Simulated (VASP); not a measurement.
# Bi2Se3 (R-3m) in VASP: a series of runs

The runs below take Bi2Se3 through single point, with PBE.

Program: VASP 6.6.1. These are calculated values, not measurements. Logs are shortened: lines on timing, memory, paths and dates and some standing lists are left out, and cuts for length are marked.

**1. The cell of the first run**

Symmetry: R-3m, No. 166, trigonal system. The conventional cell has a = 3.978 Å, b = 3.978 Å, c = 32.867 Å, α = 90.00°, β = 90.00°, γ = 120.00°. Within 3.7 Å of Bi (site symmetry 3m) lie 6 Se at 2.82 to 3.08 Å. Within 4.0 Å of Se (site symmetry -3m) lie 6 Bi at 3.08 Å and 6 Se at 3.98 Å. Se (site symmetry 3m) has 3 Bi at 2.82 Å within 3.7 Å.

**2. Single point, PBE (strain -0.050 along x and y, +0.050 along z)**

INCAR reads:

```
PREC = Accurate
ENCUT = 520
EDIFF = 1E-6
ISMEAR = 0
SIGMA = 0.05
LREAL = F
LASPH = T
NELM = 80
ALGO = Normal
ISIF = 2
LWAVE = F
LCHARG = F
GGA = PE
NBANDS = 32
```

KPOINTS reads:

```
Automatic mesh
0
Gamma
  6 6 6
```

POSCAR reads:

```
Bi2Se3
1.0
    1.9889736646      1.1483344807     10.9557311256
   -1.9889736646      1.1483344807     10.9557311256
    0.0000000000     -2.2966689614     10.9557311256
Bi Se
2 3
Direct
    0.3955941725      0.3955941725      0.3955941725
    0.6044058275      0.6044058275      0.6044058275
    0.0000000000      0.0000000000      0.0000000000
    0.2210304535      0.2210304535      0.2210304535
    0.7789695465      0.7789695465      0.7789695465
```

Potentials or basis: VASP PAW PBE potentials, release 64 (Bi_d, Se).

Run with:

```bash
$ cat potpaw_PBE.64/Bi_d/POTCAR potpaw_PBE.64/Se/POTCAR > POTCAR
$ mpirun -np 1 vasp_std > vasp.out
```

OUTCAR:

```text
PREC = Accurate
   ENCUT = 520
   EDIFF = 1E-6
   ISMEAR = 0
   LREAL = F
   LASPH = T
   NELM = 80
   ISIF = 2
   GGA = PE

 ion  position               nearest neighbor table
   1  0.396  0.396  0.396-   5 2.82   5 2.82   5 2.82   3 3.08   3 3.08   3 3.08
   2  0.604  0.604  0.604-   4 2.82   4 2.82   4 2.82   3 3.08   3 3.08   3 3.08
   3  0.000  0.000  0.000-   2 3.08   2 3.08   1 3.08   1 3.08   2 3.08   1 3.08
   4  0.221  0.221  0.221-   2 2.82   2 2.82   2 2.82
   5  0.779  0.779  0.779-   1 2.82   1 2.82   1 2.82

  LATTYP: Found a trigonal (rhomboedric) cell.
 ALAT       =    11.1938703233
 COS(alpha) =     0.9368566647

  Lattice vectors:

 A1 = (   1.9889736646,   1.1483344807,  10.9557311256)
 A2 = (  -1.9889736646,   1.1483344807,  10.9557311256)
 A3 = (   0.0000000000,  -2.2966689614,  10.9557311256)

Analysis of symmetry for initial positions (statically):
=====================================================================
 Subroutine PRICEL returns:
 Original cell was already a primitive cell.

 Routine SETGRP: Setting up the symmetry group for a
 trigonal (rhombohedral) supercell.

 Subroutine GETGRP returns: Found 12 space group operations
 (whereof 12 operations were pure point group operations)
 out of a pool of 12 trial point group operations.

The static configuration has the point symmetry D_3d.

Analysis of symmetry for dynamics (positions and initial velocities):
=====================================================================
 Subroutine PRICEL returns:
 Original cell was already a primitive cell.

 Routine SETGRP: Setting up the symmetry group for a
 trigonal (rhombohedral) supercell.

 Subroutine GETGRP returns: Found 12 space group operations
 (whereof 12 operations were pure point group operations)
 out of a pool of 12 trial point group operations.

The dynamic configuration has the point symmetry D_3d.

 Subroutine INISYM returns: Found 12 space group operations
 (whereof 12 operations are pure point group operations),
 and found     1 'primitive' translations

----------------------------------------------------------------------------------------

                                     Primitive cell

  volume of cell :     150.1378

  direct lattice vectors                    reciprocal lattice vectors
     1.988973665  1.148334481 10.955731126     0.251385933  0.145137736  0.030425476
    -1.988973665  1.148334481 10.955731126    -0.251385933  0.145137736  0.030425476
     0.000000000 -2.296668961 10.955731126     0.000000000 -0.290275472  0.030425476

  length of vectors
    11.193870323 11.193870323 11.193870323     0.291865653  0.291865653  0.291865653

  position of ions in fractional coordinates (direct lattice)
     0.395594172  0.395594172  0.395594172
     0.604405828  0.604405828  0.604405828
     0.000000000  0.000000000  0.000000000
     0.221030453  0.221030453  0.221030453
     0.778969547  0.778969547  0.778969547

  ion indices of the primitive-cell ions
   primitive index   ion index
                 1           1
                 2           2
                 3           3
                 4           4
                 5           5

----------------------------------------------------------------------------------------

 KPOINTS: Automatic mesh

Automatic generation of k-mesh.
 Grid dimensions read from file:
 generate k-points for:    6    6    6

 Generating k-lattice:

  Cartesian coordinates                     Fractional coordinates (reciprocal lattice)
     0.041897655  0.024189623  0.005070913     0.166666667  0.000000000  0.000000000
    -0.041897655  0.024189623  0.005070913     0.000000000  0.166666667  0.000000000
     0.000000000 -0.048379245  0.005070913     0.000000000  0.000000000  0.166666667

  Length of vectors
     0.048644275  0.048644275  0.048644275

  Shift w.r.t. Gamma in fractional coordinates (k-lattice)
     0.000000000  0.000000000  0.000000000

 Subroutine IBZKPT returns following result:
 ===========================================

 Found     32 irreducible k-points:

 Following reciprocal coordinates:
            Coordinates               Weight
  0.000000  0.000000  0.000000      1.000000
  0.166667  0.000000  0.000000      6.000000
  0.333333 -0.000000  0.000000      6.000000
  0.500000  0.000000  0.000000      3.000000
  0.166667  0.166667  0.000000      6.000000
  0.333333  0.166667  0.000000     12.000000
[... 16 lines left out ...]
  0.500000  0.500000  0.166667      6.000000
 -0.333333  0.500000  0.166667     12.000000
 [... further k-points ...]
   k-points           NKPTS =     32   k-points in BZ     NKDIM =     32   number of bands    NBANDS=     32
   number of dos      NEDOS =    301   number of ions     NIONS =      5
   total plane-waves  NPLWV = 592704
   dimension x,y,z NGX =    84 NGY =   84 NGZ =   84
   dimension x,y,z NGXF=   168 NGYF=  168 NGZF=  168
   ions per type =               2   3
   NGX,Y,Z   is equivalent  to a cutoff of  12.48, 12.48, 12.48 a.u.
   NGXF,Y,Z  is equivalent  to a cutoff of  24.95, 24.95, 24.95 a.u.
 SYSTEM =  unknown system
   PREC   = accura    normal or accurate (medium, high low for compatibility)
   ISTART =      0    job   : 0-new  1-cont  2-samecut
   ICHARG =      2    charge: 1-file 2-atom 10-const
   ISPIN  =      1    spin polarized calculation?
   LNONCOLLINEAR =      F non collinear calculations
   LSORBIT =      F    spin-orbit coupling
   LASPH  =      T    aspherical Exc in radial PAW
   ENCUT  =  520.0 eV  38.22 Ry    6.18 a.u.  20.81 20.81 20.81*2*pi/ulx,y,z
   NELM   =     80;   NELMIN=  2; NELMDL= -5     # of ELM steps
   EDIFF  = 0.1E-05   stopping-criterion for ELM
   LREAL  =      F    real-space projection
   EDIFFG = 0.1E-04   stopping-criterion for IOM
   NSW    =      0    number of steps for IOM
   IBRION =     -1    ionic relax: 0-MD 1-quasi-New 2-CG
   NFREE  =      0    steps in history (QN), initial steepest desc. (CG)
   ISIF   =      2    stress and relaxation
   ISYM   =      2    0-nonsym 1-usesym 2-fastsym
   POTIM  = 0.5000    time-step for ionic-motion
   TEBEG  =    0.0;   TEEND  =   0.0 temperature during run
   PSTRESS=    0.0 pullay stress
   NELECT =      48.0000    total number of electrons
   NUPDOWN=      -1.0000    fix difference up-down
   EMIN   =  10.00;   EMAX   =-10.00  energy-range for DOS
   EFERMI =   0.00;   METHOD = LEGACY
   ISMEAR =     0;   SIGMA  =   0.05  broadening in eV -4-tet -1-fermi 0-gaus
   EFERMI_NEDOS =   21; number of points for ismear=-14 and -15
   IALGO  =     38    algorithm
   IMIX   =      4    mixing-type and parameters
     AMIX     =   0.40;   BMIX     =  1.00
     AMIX_MAG =   1.60;   BMIX_MAG =  1.00
  volume/ion in A,a.u.               =      30.03       202.64
  Fermi-wavevector in a.u.,A,eV,Ry     =   1.119417  2.115391 17.049384  1.253094
  Thomas-Fermi vector in A             =   2.256056
   LORBIT       =      0    0 simple, 1 ext, 2 COOP (PROOUT), +10 PAW based schemes
   GGA     = PE    functional components
   LHFCALC =     F    Hartree Fock is set to
   AEXX    =    0.0000 exact exchange contribution
   IVDW    =     0    specifies the selected vdW correction
   LEPSILON=     F    determine dielectric tensor
   LRPA    =     F    only Hartree local field effects (RPA)
 non-spin polarized calculation
 Gauss-broadening in eV      SIGMA  =   0.05
  energy-cutoff  :      520.00
  volume of cell :      150.14
 maximum number of plane-waves:      4085
   NGX = 41   NGY = 41   NGZ = 41

 number of electron      48.0000004 magnetization

 Free energy of the ion-electron system (eV)
  ---------------------------------------------------
  ext. energy  EPLUGINS =         0.00000000
  ---------------------------------------------------
  free energy    TOTEN  =       -20.01850522 eV

  energy without entropy =      -20.01850522  energy(sigma->0) =      -20.01850522

 E-fermi :   4.3730     XC(G=0):  -9.1110

 val. band max:        4.1114996233   @ k =   0.0000   0.0000   0.0000
 cond. band min:       5.1655645820   @ k =   0.0000   0.0000   0.0000
 fundamental gap:      1.0540649587
 Fermi energy:         4.3730454654

 k-point     1 :       0.0000    0.0000    0.0000
  band No.  band energies     occupation
      1     -18.7722      2.00000
      2     -18.7722      2.00000
      3     -18.7713      2.00000
      4     -18.7713      2.00000
      5     -18.7403      2.00000
      6     -18.7377      2.00000
[... 24 lines left out ...]
     31       9.8750      0.00000
     32      10.9596      0.00000

 k-point     2 :       0.1667    0.0000    0.0000
  band No.  band energies     occupation
      1     -18.7756      2.00000
      2     -18.7743      2.00000
      3     -18.7619      2.00000
      4     -18.7611      2.00000
      5     -18.7354      2.00000
      6     -18.7321      2.00000
[... 24 lines left out ...]
     31       9.8039      0.00000
     32      10.8079      0.00000

 k-point     3 :       0.3333   -0.0000    0.0000
  band No.  band energies     occupation
      1     -18.7853      2.00000
      2     -18.7829      2.00000
      3     -18.7461      2.00000
      4     -18.7426      2.00000
      5     -18.7425      2.00000
      6     -18.7417      2.00000
[... 24 lines left out ...]
     31       8.7334      0.00000
     32      10.7627      0.00000

 k-point     4 :       0.5000    0.0000    0.0000
  band No.  band energies     occupation
      1     -18.7911      2.00000
      2     -18.7880      2.00000
      3     -18.7518      2.00000
      4     -18.7478      2.00000
      5     -18.7368      2.00000
      6     -18.7345      2.00000
[... 24 lines left out ...]
     31       8.3735      0.00000
     32      10.4831      0.00000

 k-point     5 :       0.1667    0.1667    0.0000
  band No.  band energies     occupation
      1     -18.7756      2.00000
      2     -18.7743      2.00000
      3     -18.7620      2.00000
      4     -18.7611      2.00000
      5     -18.7354      2.00000
      6     -18.7321      2.00000
[... 584 lines left out ...]
     31       9.4999      0.00000
     32      10.5469      0.00000

 k-point    22 :      -0.1667    0.3333    0.1667
  band No.  band energies     occupation
      1     -18.7805      2.00000
      2     -18.7781      2.00000
      3     -18.7471      2.00000
      4     -18.7457      2.00000
      5     -18.7442      2.00000
      6     -18.7412      2.00000
[... 24 lines left out ...]
     31       9.3827      0.00000
     32      11.0565      0.00000

 k-point    23 :       0.5000    0.5000    0.1667
  band No.  band energies     occupation
      1     -18.7853      2.00000
      2     -18.7829      2.00000
      3     -18.7461      2.00000
      4     -18.7426      2.00000
      5     -18.7425      2.00000
      6     -18.7417      2.00000
[... 24 lines left out ...]
     31       8.7837      0.00000
     32      10.4146      0.00000

 k-point    24 :      -0.3333    0.5000    0.1667
  band No.  band energies     occupation
      1     -18.7805      2.00000
      2     -18.7781      2.00000
      3     -18.7471      2.00000
      4     -18.7457      2.00000
      5     -18.7442      2.00000
      6     -18.7412      2.00000
[... 24 lines left out ...]
     31       9.4128      0.00000
     32      10.7708      0.00000

 [... further k-points ...]

------------------------ aborting loop because EDIFF is reached ----------------------------------------

  FORCE on cell =-STRESS in cart. coord.  units (eV):
  Direction    XX          YY          ZZ          XY          YZ          ZX
  --------------------------------------------------------------------------------------
  -------------------------------------------------------------------------------------
  Total        4.4387688      4.4387688      0.3345017      0.0000000     -0.0000000      0.0000000
  in kB       47.3677822     47.3677822      3.5695944      0.0000000     -0.0000000      0.0000000
  external PRESSURE =      32.7683863 kB  Pullay stress =       0.0000000 kB

 VOLUME and BASIS-vectors are now :
 -----------------------------------------------------------------------------
  energy-cutoff  :      520.00
  volume of cell :      150.14
      direct lattice vectors                 reciprocal lattice vectors
     1.988973665  1.148334481 10.955731126     0.251385933  0.145137736  0.030425476
    -1.988973665  1.148334481 10.955731126    -0.251385933  0.145137736  0.030425476
     0.000000000 -2.296668961 10.955731126     0.000000000 -0.290275472  0.030425476

 POSITION                                       TOTAL-FORCE (eV/Angst)
 -----------------------------------------------------------------------------------
      0.00000      0.00000     13.00207         0.000000      0.000000     -0.261022
      0.00000      0.00000     19.86512         0.000000     -0.000000      0.261022
      0.00000      0.00000      0.00000         0.000000      0.000000      0.000000
      0.00000      0.00000      7.26465         0.000000      0.000000     -0.179497
      0.00000      0.00000     25.60254         0.000000     -0.000000      0.179497
 -----------------------------------------------------------------------------------
    total drift:                               -0.000000     -0.000000      0.000000

  FREE ENERGIE OF THE ION-ELECTRON SYSTEM (eV)
  ---------------------------------------------------
  free  energy   TOTEN  =       -20.0185052185 eV

  energy  without entropy=      -20.0185052185  energy(sigma->0) =      -20.01850522
```

It took 30 min on 1 thread of Intel Xeon 8259CL, shared host; peak memory 1.1 GiB.

Results:

```yaml
Free_energy: -20.0185 eV
Pressure: 3.3 GPa
Largest_force: 0.261 eV/Å
Band_gap_on_the_k_mesh: 1.05 eV
```

Forces on the atoms (eV/Å):
```
Bi   0.000  0.000 -0.261
Bi   0.000  0.000  0.261
Se   0.000  0.000  0.000
Se   0.000  0.000 -0.179
Se   0.000  0.000  0.179
```

Stress tensor (GPa, compression positive):
```
4.74 0.00 0.00
0.00 4.74 0.00
0.00 0.00 0.36
```

Caveat: the cell differs from its parent crystal (strain -0.050 along x and y, +0.050 along z); the cell stands under pressure; spin-orbit coupling is left out, which moves the levels of the heavy elements. A k mesh can miss the band edges.

**3. Single point, PBE (strain +0.000 along x and y, -0.050 along z)**

INCAR reads:

```
  ALGO = Normal
  EDIFF = 1E-6
  ENCUT = 520
  GGA = PE
  ISIF = 2
  ISMEAR = 0
  LASPH = T
  LCHARG = F
  LREAL = F
  LWAVE = F
  NBANDS = 32
  NELM = 60
  PREC = Accurate
  SIGMA = 0.05
```

KPOINTS reads:

```
k-points
0
Gamma
  6 6 6
```

POSCAR: that of step 2 with these lines changed.

```diff
@@ -2,5 +2,5 @@
 1.0
-    1.9889736646      1.1483344807     10.9557311256
-   -1.9889736646      1.1483344807     10.9557311256
-    0.0000000000     -2.2966689614     10.9557311256
+    2.0936564891      1.2087731376      9.9123281612
+   -2.0936564891      1.2087731376      9.9123281612
+    0.0000000000     -2.4175462751      9.9123281612
 Bi Se
```

Potentials or basis: VASP PAW PBE potentials, release 64 (Bi_d, Se).

Run with:

```bash
$ cat potpaw_PBE.64/Bi_d/POTCAR potpaw_PBE.64/Se/POTCAR > POTCAR
$ mpirun -np 1 vasp_std > vasp.out
```

Wall time 23 min (1 thread of Intel Xeon 8259CL, shared host); peak memory 0.95 GiB.

It converged, with:

* Free energy: -20.1404 eV
* Pressure: 2.8 GPa
* Largest force: 0.563 eV/Å
* Band gap on the k mesh: 0.48 eV (least direct gap 0.50 eV)

Forces in eV/Å, atoms in the order of the input:
```
Bi   0.000  0.000 -0.079
Bi   0.000  0.000  0.079
Se   0.000  0.000  0.000
Se   0.000  0.000 -0.563
Se   0.000  0.000  0.563
```

Stress tensor (GPa, compression positive):
```
2.32 0.00 0.00
0.00 2.32 0.00
0.00 0.00 3.85
```

Levels at points of the mesh, in eV from the valence-band top:
```tsv
k point	band 21	band 22	band 23	band 24	band 25	band 26	band 27	band 28
(0.00, 0.00, 0.00)	-1.40	-0.96	-0.96	-0.02	0.48	1.83	1.83	2.40
(0.50, 0.00, 0.00)	-2.14	-1.21	-0.94	-0.40	1.39	2.69	3.51	3.58
(0.50, 0.50, 0.00)	-1.59	-1.17	-1.09	-0.61	1.75	2.77	2.98	3.52
(0.50, 0.50, 0.50)	-1.08	-1.02	-1.02	-0.15	0.59	1.94	1.94	2.38
```

Caveat: the cell differs from its parent crystal (strain +0.000 along x and y, -0.050 along z); spin-orbit coupling is left out, which moves the levels of the heavy elements.

**4. Single point, PBE (strain -0.025 along x and y, +0.000 along z)**

INCAR reads:

```
SYSTEM = Bi2Se3
ALGO = Normal
EDIFF = 1E-6
ENCUT = 520
GGA = PE
ISIF = 2
ISMEAR = 0
LASPH = .True.
LCHARG = .False.
LREAL = .False.
LWAVE = .False.
NBANDS = 32
NELM = 80
PREC = Accurate
SIGMA = 0.05
```

KPOINTS reads:

```
k-points
0
Gamma
  6 6 6
  0 0 0
```

POSCAR: that of step 3 with these lines changed.

```diff
@@ -2,5 +2,5 @@
 1.0
-    2.0936564891      1.2087731376      9.9123281612
-   -2.0936564891      1.2087731376      9.9123281612
-    0.0000000000     -2.4175462751      9.9123281612
+    2.0413150769      1.1785538091     10.4340296434
+   -2.0413150769      1.1785538091     10.4340296434
+    0.0000000000     -2.3571076182     10.4340296434
 Bi Se
```

Run with:

```bash
$ cat potpaw_PBE.64/Bi_d/POTCAR potpaw_PBE.64/Se/POTCAR > POTCAR
$ mpirun -np 1 vasp_std > vasp.out
```

Run time: 23 min. Hardware: 1 thread of Intel Xeon 8259CL, shared host; peak memory 0.92 GiB.

Results (log left out):

| Property | Result |
| --- | --- |
| Free energy | -20.1544 eV |
| Pressure | 3.0 GPa |
| Largest force | 0.386 eV/Å |
| Band gap on the k mesh | 0.80 eV (least direct gap 0.80 eV) |

Forces in eV/Å, atoms in the order of the input:
```
Bi   0.000  0.000 -0.179
Bi   0.000  0.000  0.179
Se   0.000  0.000  0.000
Se   0.000  0.000 -0.386
Se   0.000  0.000  0.386
```

Stress tensor (GPa, compression positive):
```
3.40 0.00 0.00
0.00 3.40 0.00
0.00 0.00 2.27
```

Levels at points of the mesh, in eV from the valence-band top:
```tsv
k point	band 20	band 21	band 22	band 23	band 24	band 25	band 26	band 27	band 28	band 29
(0.00, 0.00, 0.00)	-1.25	-1.25	-0.78	-0.78	-0.01	0.80	2.05	2.05	2.63	3.11
(0.50, 0.00, 0.00)	-2.39	-2.27	-1.47	-0.94	-0.52	1.40	2.62	3.05	3.41	4.34
(0.50, 0.50, 0.00)	-2.29	-1.80	-1.26	-1.04	-0.90	1.66	2.40	2.84	3.42	4.19
(0.50, 0.50, 0.50)	-1.20	-0.87	-0.82	-0.82	-0.36	0.92	2.13	2.13	2.62	3.02
```

Caveat: the cell differs from its parent crystal (strain -0.025 along x and y, +0.000 along z); the cell stands under pressure; spin-orbit coupling is left out, which moves the levels of the heavy elements. A k mesh can miss the band edges.

(Continued in part 2 of 2.)
